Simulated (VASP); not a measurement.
# Al2O3 (C2/m) in VASP: single point with PBE+D3(BJ)

Aim: the single point of Al2O3 with PBE+D3(BJ).

All numbers are computed with VASP 6.6.1; they aren't measurements. Logs are shortened: lines on timing, memory, paths and dates and some standing lists are left out, and cuts for length are marked.

### Step 1. The cell of the first run

The structure is monoclinic, space group C2/m (No. 12). The conventional cell has a = 11.834 Å, b = 2.923 Å, c = 5.644 Å, α = 90.00°, β = 104.03°, γ = 90.00°. Al (site symmetry m) has 4 O at 1.76 to 1.80 Å within 2.3 Å. Al (site symmetry m) has 6 O at 1.88 to 2.01 Å within 2.5 Å. O (site symmetry m) has 3 Al at 1.76 to 1.88 Å within 2.3 Å. Within 2.3 Å of O (site symmetry m) lie 3 Al at 1.76 to 1.88 Å. O (site symmetry m) has 4 Al at 1.80 to 2.01 Å within 2.4 Å.

### Step 2. Single point, PBE+D3(BJ)

The input, INCAR:

```
SYSTEM = Al2O3
PREC = Accurate ; ENCUT = 600
EDIFF = 1E-6 ; ISMEAR = 0
SIGMA = 0.02 ; LREAL = .False.
LASPH = .True. ; NELM = 120
ALGO = Normal ; ISIF = 2
LWAVE = .False. ; LCHARG = .True.
GGA = PE ; IVDW = 12
LELF = .True. ; LVHAR = .True.
NBANDS = 35 ; GGA_COMPAT = .False.
```

The input, KPOINTS:

```
regular mesh
0
Gamma
  8 8 4
  0 0 0
```

The input, POSCAR:

```
Al2O3
1.0
    5.9168480058     -1.4616065235     -0.0128733217
    5.9168480058      1.4616065235     -0.0128733217
   -1.3561091727      0.0000000000      5.4786497411
Al O
4 6
Direct
    0.0907249818      0.0907249818      0.7961439840
    0.9092750182      0.9092750182      0.2038560160
    0.3419092292      0.3419092292      0.6831360528
    0.6580907708      0.6580907708      0.3168639472
    0.1619247734      0.1619247734      0.1090115715
    0.8380752266      0.8380752266      0.8909884285
    0.4950800759      0.4950800759      0.2565325185
    0.5049199241      0.5049199241      0.7434674815
    0.8268545380      0.8268545380      0.4339600431
    0.1731454620      0.1731454620      0.5660399569
```

Potentials or basis: VASP PAW PBE potentials, release 64 (Al, O).

On the command line:

```console
$ cat potpaw_PBE.64/Al/POTCAR potpaw_PBE.64/O/POTCAR > POTCAR
$ mpirun -np 1 vasp_std > vasp.out
```

OUTCAR:

```text
SYSTEM = Al2O3
   PREC = Accurate
   ENCUT = 600
   EDIFF = 1E-6
   ISMEAR = 0
   LREAL = .False.
   LASPH = .True.
   NELM = 120
   ISIF = 2
   GGA = PE
   IVDW = 12
 IVDW          = 12

 ion  position               nearest neighbor table
   1  0.091  0.091  0.796-   5 1.76   8 1.76   8 1.76  10 1.80   3 3.19   4 3.21   4 3.21   3 3.21
                             3 3.21   4 3.34   4 3.34
   2  0.909  0.909  0.204-   6 1.76   7 1.76   7 1.76   9 1.80   4 3.19   3 3.21   3 3.21   4 3.21
                             4 3.21   3 3.34   3 3.34
   3  0.342  0.342  0.683-   8 1.88   6 1.88   6 1.88  10 1.95   9 2.01   9 2.01   4 2.99   4 2.99
                             1 3.19   2 3.21   2 3.21   1 3.21   1 3.21   2 3.34   2 3.34
   4  0.658  0.658  0.317-   7 1.88   5 1.88   5 1.88   9 1.95  10 2.01  10 2.01   3 2.99   3 2.99
                             2 3.19   1 3.21   1 3.21   2 3.21   2 3.21   1 3.34   1 3.34
   5  0.162  0.162  0.109-   1 1.76   4 1.88   4 1.88
   6  0.838  0.838  0.891-   2 1.76   3 1.88   3 1.88
   7  0.495  0.495  0.257-   2 1.76   2 1.76   4 1.88
   8  0.505  0.505  0.743-   1 1.76   1 1.76   3 1.88
   9  0.827  0.827  0.434-   2 1.80   4 1.95   3 2.01   3 2.01
  10  0.173  0.173  0.566-   1 1.80   3 1.95   4 2.01   4 2.01

  LATTYP: Found a base centered monoclinic cell.
 ALAT       =    11.8337240201
 B/A-ratio  =     0.2470239328
 C/A-ratio  =     0.4769412443
 COS(beta)  =    -0.2423862567

  Lattice vectors:

 A1 = (   5.9168480058,  -1.4616065235,  -0.0128733217)
 A2 = (   5.9168480058,   1.4616065235,  -0.0128733217)
 A3 = (  -1.3561091727,   0.0000000000,   5.4786497411)

Analysis of symmetry for initial positions (statically):
=====================================================================
 Subroutine PRICEL returns:
 Original cell was already a primitive cell.

 Routine SETGRP: Setting up the symmetry group for a
 base centered monoclinic supercell.

 Subroutine GETGRP returns: Found  4 space group operations
 (whereof  4 operations were pure point group operations)
 out of a pool of  4 trial point group operations.

The static configuration has the point symmetry C_2h.

Analysis of symmetry for dynamics (positions and initial velocities):
=====================================================================
 Subroutine PRICEL returns:
 Original cell was already a primitive cell.

 Routine SETGRP: Setting up the symmetry group for a
 base centered monoclinic supercell.

 Subroutine GETGRP returns: Found  4 space group operations
 (whereof  4 operations were pure point group operations)
 out of a pool of  4 trial point group operations.

The dynamic configuration has the point symmetry C_2h.

 Subroutine INISYM returns: Found  4 space group operations
 (whereof  4 operations are pure point group operations),
 and found     1 'primitive' translations

----------------------------------------------------------------------------------------

                                     Primitive cell

  volume of cell :      94.7088

  direct lattice vectors                    reciprocal lattice vectors
     5.916848006 -1.461606523 -0.012873322     0.084549986 -0.342089332  0.020928334
     5.916848006  1.461606523 -0.012873322     0.084549986  0.342089332  0.020928334
    -1.356109173  0.000000000  5.478649741     0.000397338  0.000000000  0.182625078

  length of vectors
     6.094714897  6.094714897  5.643991059     0.353003976  0.353003976  0.182625510

  position of ions in fractional coordinates (direct lattice)
     0.090724982  0.090724982  0.796143984
     0.909275018  0.909275018  0.203856016
     0.341909229  0.341909229  0.683136053
     0.658090771  0.658090771  0.316863947
     0.161924773  0.161924773  0.109011571
     0.838075227  0.838075227  0.890988429
     0.495080076  0.495080076  0.256532519
     0.504919924  0.504919924  0.743467481
     0.826854538  0.826854538  0.433960043
     0.173145462  0.173145462  0.566039957

  ion indices of the primitive-cell ions
   primitive index   ion index
                 1           1
                 2           2
                 3           3
                 4           4
                 5           5
                 6           6
                 7           7
                 8           8
                 9           9
                10          10

----------------------------------------------------------------------------------------

 KPOINTS: regular mesh

Automatic generation of k-mesh.
 Grid dimensions read from file:
 generate k-points for:    8    8    4

 Generating k-lattice:

  Cartesian coordinates                     Fractional coordinates (reciprocal lattice)
     0.010568748 -0.042761167  0.002616042     0.125000000  0.000000000 -0.000000000
     0.010568748  0.042761167  0.002616042     0.000000000  0.125000000 -0.000000000
     0.000099335  0.000000000  0.045656269     0.000000000  0.000000000  0.250000000

  Length of vectors
     0.044125497  0.044125497  0.045656377

  Shift w.r.t. Gamma in fractional coordinates (k-lattice)
     0.000000000  0.000000000  0.000000000

 Subroutine IBZKPT returns following result:
 ===========================================

 Found     78 irreducible k-points:

 Following reciprocal coordinates:
            Coordinates               Weight
  0.000000  0.000000  0.000000      1.000000
  0.125000  0.000000  0.000000      4.000000
  0.250000  0.000000  0.000000      4.000000
  0.375000  0.000000  0.000000      4.000000
  0.500000  0.000000  0.000000      2.000000
  0.125000  0.125000  0.000000      2.000000
[... 16 lines left out ...]
  0.125000 -0.000000  0.250000      4.000000
  0.250000  0.000000  0.250000      4.000000
 [... further k-points ...]
   k-points           NKPTS =     78   k-points in BZ     NKDIM =     78   number of bands    NBANDS=     35
   number of dos      NEDOS =    301   number of ions     NIONS =     10
   total plane-waves  NPLWV = 120000
   dimension x,y,z NGX =    50 NGY =   50 NGZ =   48
   dimension x,y,z NGXF=   100 NGYF=  100 NGZF=   96
   ions per type =               4   6
   NGX,Y,Z   is equivalent  to a cutoff of  13.64, 13.64, 14.14 a.u.
   NGXF,Y,Z  is equivalent  to a cutoff of  27.28, 27.28, 28.28 a.u.
 SYSTEM =  Al2O3
   PREC   = accura    normal or accurate (medium, high low for compatibility)
   ISTART =      0    job   : 0-new  1-cont  2-samecut
   ICHARG =      2    charge: 1-file 2-atom 10-const
   ISPIN  =      1    spin polarized calculation?
   LNONCOLLINEAR =      F non collinear calculations
   LSORBIT =      F    spin-orbit coupling
   LASPH  =      T    aspherical Exc in radial PAW
   ENCUT  =  600.0 eV  44.10 Ry    6.64 a.u.  12.17 12.17 11.27*2*pi/ulx,y,z
   NELM   =    120;   NELMIN=  2; NELMDL= -5     # of ELM steps
   EDIFF  = 0.1E-05   stopping-criterion for ELM
   LREAL  =      F    real-space projection
   EDIFFG = 0.1E-04   stopping-criterion for IOM
   NSW    =      0    number of steps for IOM
   IBRION =     -1    ionic relax: 0-MD 1-quasi-New 2-CG
   NFREE  =      0    steps in history (QN), initial steepest desc. (CG)
   ISIF   =      2    stress and relaxation
   ISYM   =      2    0-nonsym 1-usesym 2-fastsym
   POTIM  = 0.5000    time-step for ionic-motion
   TEBEG  =    0.0;   TEEND  =   0.0 temperature during run
   PSTRESS=    0.0 pullay stress
   NELECT =      48.0000    total number of electrons
   NUPDOWN=      -1.0000    fix difference up-down
   EMIN   =  10.00;   EMAX   =-10.00  energy-range for DOS
   EFERMI =   0.00;   METHOD = LEGACY
   ISMEAR =     0;   SIGMA  =   0.02  broadening in eV -4-tet -1-fermi 0-gaus
   EFERMI_NEDOS =   21; number of points for ismear=-14 and -15
   IALGO  =     38    algorithm
   IMIX   =      4    mixing-type and parameters
     AMIX     =   0.40;   BMIX     =  1.00
     AMIX_MAG =   1.60;   BMIX_MAG =  1.00
  volume/ion in A,a.u.               =       9.47        63.91
  Fermi-wavevector in a.u.,A,eV,Ry     =   1.305244  2.466554 23.179733  1.703662
  Thomas-Fermi vector in A             =   2.436126
   LORBIT       =      0    0 simple, 1 ext, 2 COOP (PROOUT), +10 PAW based schemes
   GGA     = PE    functional components
   LHFCALC =     F    Hartree Fock is set to
   AEXX    =    0.0000 exact exchange contribution
   IVDW    =    12    specifies the selected vdW correction
   LEPSILON=     F    determine dielectric tensor
   LRPA    =     F    only Hartree local field effects (RPA)
 non-spin polarized calculation
 Gauss-broadening in eV      SIGMA  =   0.02
  energy-cutoff  :      600.00
  volume of cell :       94.71
 maximum number of plane-waves:      3177
 NGX is ok and might be reduce to    50
   NGX = 25   NGY = 25   NGZ = 23

 number of electron      48.0000007 magnetization

 Free energy of the ion-electron system (eV)
  ---------------------------------------------------
  ext. energy  EPLUGINS =         0.00000000
  ---------------------------------------------------
  free energy    TOTEN  =       -74.71681039 eV

  energy without entropy =      -74.71681039  energy(sigma->0) =      -74.71681039

 E-fermi :   5.4968     XC(G=0): -11.0607

 val. band max:        5.3599161450   @ k =   0.5000   0.5000   0.5000
 cond. band min:       9.9813443591   @ k =   0.0000   0.0000   0.0000
 fundamental gap:      4.6214282141
 Fermi energy:         5.4967820988

 k-point     1 :       0.0000    0.0000    0.0000
  band No.  band energies     occupation
      1     -13.7894      2.00000
      2     -12.2480      2.00000
      3     -12.1500      2.00000
      4     -12.0171      2.00000
      5     -11.7014      2.00000
      6     -11.5026      2.00000
[... 27 lines left out ...]
     34      17.7921      0.00000
     35      18.3503      0.00000
[... 843 lines left out ...]
      5     -11.4072      2.00000
      6     -11.3701      2.00000
[... 27 lines left out ...]
     34      17.6260      0.00000
     35      17.7342      0.00000

 [... further k-points ...]

------------------------ aborting loop because EDIFF is reached ----------------------------------------

 Edisp (eV)   -2.12773

 E8    (eV) :    -0.8052

  FORCE on cell =-STRESS in cart. coord.  units (eV):
  Direction    XX          YY          ZZ          XY          YZ          ZX
  --------------------------------------------------------------------------------------
  -------------------------------------------------------------------------------------
  Total      -0.27707    -0.19760    -0.25904     0.00000     0.00000     0.01201
  in kB      -4.68718    -3.34285    -4.38216     0.00000     0.00000     0.20322
  external pressure =       -4.14 kB  Pullay stress =        0.00 kB

 VOLUME and BASIS-vectors are now :
 -----------------------------------------------------------------------------
  energy-cutoff  :      600.00
  volume of cell :       94.71
      direct lattice vectors                 reciprocal lattice vectors
     5.916848006 -1.461606523 -0.012873322     0.084549986 -0.342089332  0.020928334
     5.916848006  1.461606523 -0.012873322     0.084549986  0.342089332  0.020928334
    -1.356109173  0.000000000  5.478649741     0.000397338  0.000000000  0.182625078

 POSITION                                       TOTAL-FORCE (eV/Angst)
 -----------------------------------------------------------------------------------
     -0.00605      0.00000      4.35946         0.014239      0.000000     -0.004487
     10.48363      0.00000      1.09344        -0.014239      0.000000      0.004487
      3.11964      0.00000      3.73386        -0.004200      0.000000      0.005313
      7.35794      0.00000      1.71904         0.004200      0.000000     -0.005313
      1.76834      0.00000      0.59307        -0.008072      0.000000      0.011080
      8.70925      0.00000      4.85984         0.008072      0.000000     -0.011080
      5.51074      0.00000      1.39271         0.015136      0.000000      0.005074
      4.96685      0.00000      4.06020        -0.015136      0.000000     -0.005074
      9.19625      0.00000      2.35623        -0.001071      0.000000     -0.000042
      1.28134      0.00000      3.09668         0.001071      0.000000      0.000042
 -----------------------------------------------------------------------------------
    total drift:                                0.000000      0.000000     -0.000000

  FREE ENERGIE OF THE ION-ELECTRON SYSTEM (eV)
  ---------------------------------------------------
  free  energy   TOTEN  =       -76.8445443633 eV

  energy  without entropy=      -76.8445443633  energy(sigma->0) =      -76.84454436
```

It took 14 min on 1 thread of Oxide Virtual Turin-like, shared host; peak memory 0.42 GiB.

What came out:

```
Free energy                : -76.8445 eV
Pressure                   : -0.4 GPa
Largest force              : 0.016 eV/Å
Band gap on the k mesh     : 4.62 eV (least direct gap 4.91 eV)
Dispersion energy per atom : -0.213 eV
```

Forces in eV/Å, atoms in the order of the input:
```
Al   0.014  0.000 -0.004
Al  -0.014  0.000  0.004
Al  -0.004  0.000  0.005
Al   0.004  0.000 -0.005
O   -0.008  0.000  0.011
O    0.008  0.000 -0.011
O    0.015  0.000  0.005
O   -0.015  0.000 -0.005
O   -0.001  0.000  0.000
O    0.001  0.000  0.000
```

A k mesh can miss the band edges.
